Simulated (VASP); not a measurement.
# Sn2Ge (P6/mmm) in VASP: single point with PBE

Aim: the single point of Sn2Ge with PBE.

All numbers are computed with VASP 6.6.1; they aren't measurements. Logs are shortened: lines on timing, memory, paths and dates and some standing lists are left out, and cuts for length are marked.

## 1. The cell of the first run

It takes space group P6/mmm (No. 191, hexagonal). Conventional cell: a = 5.415 Å, b = 5.415 Å, c = 3.011 Å, α = 90.00°, β = 90.00°, γ = 120.00°. Sn (site symmetry -6m2) has 5 Sn at 3.01 to 3.13 Å and 6 Ge at 3.47 Å within 4.0 Å. Ge (site symmetry 6/mmm) has 2 Ge at 3.01 Å and 12 Sn at 3.47 Å within 4.0 Å.

The cell was generated, and may not be a known phase.

## 2. Single point, PBE

Input file INCAR:

```
PREC = Accurate ; ENCUT = 500
EDIFF = 1E-6 ; ISMEAR = 0
SIGMA = 0.2 ; LREAL = F
LASPH = T ; NELM = 120
ALGO = Normal ; ISIF = 2
LWAVE = F ; LCHARG = T
GGA = PE ; LELF = T
LVHAR = T ; NBANDS = 28
GGA_COMPAT = F
```

Input file KPOINTS:

```
Automatic mesh
0
Gamma
  5 5 6
```

Input file POSCAR:

```
Sn2Ge
1.0
    5.4153911011      0.0000000000      0.0000000000
   -2.7076955506      4.6898662650      0.0000000000
    0.0000000000      0.0000000000      3.0108106664
Sn Ge
2 1
Direct
    0.6666666667      0.3333333333      0.5000000000
    0.3333333333      0.6666666667      0.5000000000
    0.0000000000      0.0000000000      0.0000000000
```

Potentials or basis: VASP PAW PBE potentials, release 64 (Sn_d, Ge_d).

Launch:

```console
$ cat potpaw_PBE.64/Sn_d/POTCAR potpaw_PBE.64/Ge_d/POTCAR > POTCAR
$ mpirun -np 1 vasp_std > vasp.out
```

OUTCAR:

```text
PREC = Accurate
   ENCUT = 500
   EDIFF = 1E-6
   ISMEAR = 0
   LREAL = F
   LASPH = T
   NELM = 120
   ISIF = 2
   GGA = PE

 ion  position               nearest neighbor table
   1  0.667  0.333  0.500-   2 3.13   2 3.13   2 3.13
   2  0.333  0.667  0.500-   1 3.13   1 3.13   1 3.13
   3  0.000  0.000  0.000-

  LATTYP: Found a hexagonal cell.
 ALAT       =     5.4153911011
 C/A-ratio  =     0.5559728947

  Lattice vectors:

 A1 = (   5.4153911011,   0.0000000000,   0.0000000000)
 A2 = (  -2.7076955506,   4.6898662650,   0.0000000000)
 A3 = (   0.0000000000,   0.0000000000,   3.0108106664)

Analysis of symmetry for initial positions (statically):
=====================================================================
 Subroutine PRICEL returns:
 Original cell was already a primitive cell.

 Routine SETGRP: Setting up the symmetry group for a
 hexagonal supercell.

 Subroutine GETGRP returns: Found 24 space group operations
 (whereof 24 operations were pure point group operations)
 out of a pool of 24 trial point group operations.

The static configuration has the point symmetry D_6h.

Analysis of symmetry for dynamics (positions and initial velocities):
=====================================================================
 Subroutine PRICEL returns:
 Original cell was already a primitive cell.

 Routine SETGRP: Setting up the symmetry group for a
 hexagonal supercell.

 Subroutine GETGRP returns: Found 24 space group operations
 (whereof 24 operations were pure point group operations)
 out of a pool of 24 trial point group operations.

The dynamic configuration has the point symmetry D_6h.

 Subroutine INISYM returns: Found 24 space group operations
 (whereof 24 operations are pure point group operations),
 and found     1 'primitive' translations

----------------------------------------------------------------------------------------

                                     Primitive cell

  volume of cell :      76.4669

  direct lattice vectors                    reciprocal lattice vectors
     5.415391101  0.000000000  0.000000000     0.184658870  0.106612848  0.000000000
    -2.707695551  4.689866265  0.000000000     0.000000000  0.213225696  0.000000000
     0.000000000  0.000000000  3.010810666     0.000000000  0.000000000  0.332136461

  length of vectors
     5.415391101  5.415391101  3.010810666     0.213225696  0.213225696  0.332136461

  position of ions in fractional coordinates (direct lattice)
     0.666666667  0.333333333  0.500000000
     0.333333333  0.666666667  0.500000000
     0.000000000  0.000000000  0.000000000

  ion indices of the primitive-cell ions
   primitive index   ion index
                 1           1
                 2           2
                 3           3

----------------------------------------------------------------------------------------

 KPOINTS: Automatic mesh

Automatic generation of k-mesh.
 Grid dimensions read from file:
 generate k-points for:    5    5    6

 Generating k-lattice:

  Cartesian coordinates                     Fractional coordinates (reciprocal lattice)
     0.036931774  0.021322570  0.000000000     0.200000000  0.000000000  0.000000000
     0.000000000  0.042645139  0.000000000     0.000000000  0.200000000  0.000000000
     0.000000000  0.000000000  0.055356077     0.000000000  0.000000000  0.166666667

  Length of vectors
     0.042645139  0.042645139  0.055356077

  Shift w.r.t. Gamma in fractional coordinates (k-lattice)
     0.000000000  0.000000000  0.000000000

 Subroutine IBZKPT returns following result:
 ===========================================

 Found     20 irreducible k-points:

 Following reciprocal coordinates:
            Coordinates               Weight
  0.000000  0.000000  0.000000      1.000000
  0.200000  0.000000  0.000000      6.000000
  0.400000  0.000000  0.000000      6.000000
  0.200000  0.200000  0.000000      6.000000
  0.400000  0.200000  0.000000      6.000000
  0.000000  0.000000  0.166667      2.000000
[... 12 lines left out ...]
  0.200000  0.200000  0.500000      6.000000
  0.400000  0.200000  0.500000      6.000000
   k-points           NKPTS =     20   k-points in BZ     NKDIM =     20   number of bands    NBANDS=     28
   number of dos      NEDOS =    301   number of ions     NIONS =      3
   total plane-waves  NPLWV =  38400
   dimension x,y,z NGX =    40 NGY =   40 NGZ =   24
   dimension x,y,z NGXF=    80 NGYF=   80 NGZF=   48
   ions per type =               2   1
   NGX,Y,Z   is equivalent  to a cutoff of  12.28, 12.28, 13.25 a.u.
   NGXF,Y,Z  is equivalent  to a cutoff of  24.56, 24.56, 26.50 a.u.
 SYSTEM =  unknown system
   PREC   = accura    normal or accurate (medium, high low for compatibility)
   ISTART =      0    job   : 0-new  1-cont  2-samecut
   ICHARG =      2    charge: 1-file 2-atom 10-const
   ISPIN  =      1    spin polarized calculation?
   LNONCOLLINEAR =      F non collinear calculations
   LSORBIT =      F    spin-orbit coupling
   LASPH  =      T    aspherical Exc in radial PAW
   ENCUT  =  500.0 eV  36.75 Ry    6.06 a.u.   9.87  9.87  5.49*2*pi/ulx,y,z
   NELM   =    120;   NELMIN=  2; NELMDL= -5     # of ELM steps
   EDIFF  = 0.1E-05   stopping-criterion for ELM
   LREAL  =      F    real-space projection
   EDIFFG = 0.1E-04   stopping-criterion for IOM
   NSW    =      0    number of steps for IOM
   IBRION =     -1    ionic relax: 0-MD 1-quasi-New 2-CG
   NFREE  =      0    steps in history (QN), initial steepest desc. (CG)
   ISIF   =      2    stress and relaxation
   ISYM   =      2    0-nonsym 1-usesym 2-fastsym
   POTIM  = 0.5000    time-step for ionic-motion
   TEBEG  =    0.0;   TEEND  =   0.0 temperature during run
   PSTRESS=    0.0 pullay stress
   NELECT =      42.0000    total number of electrons
   NUPDOWN=      -1.0000    fix difference up-down
   EMIN   =  10.00;   EMAX   =-10.00  energy-range for DOS
   EFERMI =   0.00;   METHOD = LEGACY
   ISMEAR =     0;   SIGMA  =   0.20  broadening in eV -4-tet -1-fermi 0-gaus
   EFERMI_NEDOS =   21; number of points for ismear=-14 and -15
   IALGO  =     38    algorithm
   IMIX   =      4    mixing-type and parameters
     AMIX     =   0.40;   BMIX     =  1.00
     AMIX_MAG =   1.60;   BMIX_MAG =  1.00
  volume/ion in A,a.u.               =      25.49       172.01
  Fermi-wavevector in a.u.,A,eV,Ry     =   1.340705  2.533566 24.456348  1.797491
  Thomas-Fermi vector in A             =   2.468997
   LORBIT       =      0    0 simple, 1 ext, 2 COOP (PROOUT), +10 PAW based schemes
   GGA     = PE    functional components
   LHFCALC =     F    Hartree Fock is set to
   AEXX    =    0.0000 exact exchange contribution
   IVDW    =     0    specifies the selected vdW correction
   LEPSILON=     F    determine dielectric tensor
   LRPA    =     F    only Hartree local field effects (RPA)
 non-spin polarized calculation
 Gauss-broadening in eV      SIGMA  =   0.20
  energy-cutoff  :      500.00
  volume of cell :       76.47
 maximum number of plane-waves:      1969
 NGX is ok and might be reduce to    40
   NGX = 19   NGY = 19   NGZ = 11

 number of electron      42.0000001 magnetization

 Free energy of the ion-electron system (eV)
  ---------------------------------------------------
  ext. energy  EPLUGINS =         0.00000000
  ---------------------------------------------------
  free energy    TOTEN  =       -11.52716562 eV

  energy without entropy =      -11.49207842  energy(sigma->0) =      -11.50962202

 E-fermi :   7.1713     XC(G=0): -10.3999

 val. band max:        7.1369209255   @ k =   0.2000   0.2000   0.3333
 cond. band min:       7.2020443222   @ k =   0.4000   0.2000   0.1667
 fundamental gap:      0.0651233968
 Fermi energy:         7.1713020766

 k-point     1 :       0.0000    0.0000    0.0000
  band No.  band energies     occupation
      1     -17.6939      2.00000
      2     -17.6678      2.00000
      3     -17.6678      2.00000
      4     -17.6390      2.00000
      5     -17.6390      2.00000
      6     -14.4537      2.00000
[... 20 lines left out ...]
     27      15.6593      0.00000
     28      17.4842      0.00000

 k-point     2 :       0.2000    0.0000    0.0000
  band No.  band energies     occupation
      1     -17.6938      2.00000
      2     -17.6679      2.00000
      3     -17.6678      2.00000
      4     -17.6390      2.00000
      5     -17.6390      2.00000
      6     -14.4480      2.00000
[... 20 lines left out ...]
     27      15.8808      0.00000
     28      16.8918      0.00000

 k-point     3 :       0.4000    0.0000    0.0000
  band No.  band energies     occupation
      1     -17.6938      2.00000
      2     -17.6680      2.00000
      3     -17.6678      2.00000
      4     -17.6390      2.00000
      5     -17.6390      2.00000
      6     -14.4332      2.00000
[... 20 lines left out ...]
     27      15.5311      0.00000
     28      16.0940      0.00000

 k-point     4 :       0.2000    0.2000    0.0000
  band No.  band energies     occupation
      1     -17.6938      2.00000
      2     -17.6679      2.00000
      3     -17.6678      2.00000
      4     -17.6390      2.00000
      5     -17.6390      2.00000
      6     -14.4374      2.00000
[... 454 lines left out ...]
     27      13.0223      0.00000
     28      13.6633      0.00000

 k-point    19 :       0.2000    0.2000    0.5000
  band No.  band energies     occupation
      1     -17.6672      2.00000
      2     -17.6672      2.00000
      3     -17.6647      2.00000
      4     -17.6647      2.00000
      5     -17.6116      2.00000
      6     -14.2917      2.00000
[... 20 lines left out ...]
     27      12.6964      0.00000
     28      13.1258      0.00000

 k-point    20 :       0.4000    0.2000    0.5000
  band No.  band energies     occupation
      1     -17.6672      2.00000
      2     -17.6672      2.00000
      3     -17.6647      2.00000
      4     -17.6647      2.00000
      5     -17.6116      2.00000
      6     -14.2949      2.00000
[... 20 lines left out ...]
     27      12.8176      0.00000
     28      14.6094      0.00000

------------------------ aborting loop because EDIFF is reached ----------------------------------------

  FORCE on cell =-STRESS in cart. coord.  units (eV):
  Direction    XX          YY          ZZ          XY          YZ          ZX
  --------------------------------------------------------------------------------------
  -------------------------------------------------------------------------------------
  Total        0.0364506      0.0364506     -0.2519338     -0.0000000      0.0000000      0.0000000
  in kB        0.7637335      0.7637335     -5.2786545     -0.0000000      0.0000000      0.0000000
  external PRESSURE =      -1.2503958 kB  Pullay stress =       0.0000000 kB

 VOLUME and BASIS-vectors are now :
 -----------------------------------------------------------------------------
  energy-cutoff  :      500.00
  volume of cell :       76.47
      direct lattice vectors                 reciprocal lattice vectors
     5.415391101  0.000000000  0.000000000     0.184658870  0.106612848  0.000000000
    -2.707695551  4.689866265  0.000000000     0.000000000  0.213225696  0.000000000
     0.000000000  0.000000000  3.010810666     0.000000000  0.000000000  0.332136461

 POSITION                                       TOTAL-FORCE (eV/Angst)
 -----------------------------------------------------------------------------------
      2.70770      1.56329      1.50541         0.000000      0.000000      0.000000
     -0.00000      3.12658      1.50541        -0.000000      0.000000     -0.000000
      0.00000      0.00000      0.00000        -0.000000      0.000000     -0.000000
 -----------------------------------------------------------------------------------
    total drift:                               -0.000000      0.000000      0.000000

  FREE ENERGIE OF THE ION-ELECTRON SYSTEM (eV)
  ---------------------------------------------------
  free  energy   TOTEN  =       -11.5271656234 eV

  energy  without entropy=      -11.4920784151  energy(sigma->0) =      -11.50962202
```

It took 25 s on 1 thread of Intel Xeon 8481C, shared host; peak memory 0.2 GiB.

What came out:

- Free energy: -11.5272 eV
- Pressure: -0.1 GPa
- Band gap on the k mesh: zero (bands 21 and 22 overlap by 4.13 eV)

Stress tensor (GPa, compression positive):
```
 0.08  0.00  0.00
 0.00  0.08  0.00
 0.00  0.00 -0.53
```

Levels at points of the mesh, in eV from the Fermi level:
```tsv
k point	band 17	band 18	band 19	band 20	band 21	band 22	band 23	band 24	band 25	band 26
(0.00, 0.00, 0.00)	-6.89	-5.72	-2.71	-2.71	-2.60	-2.60	4.74	6.94	6.94	8.42
(0.00, 0.00, 0.50)	-7.22	-2.50	-1.81	-1.32	-0.80	0.10	0.10	0.73	0.73	2.41
```

Caveat: spin-orbit coupling is left out, which moves the levels of the heavy elements.

The gap in the log of VASP goes by the Fermi energy; the results here count the filled bands.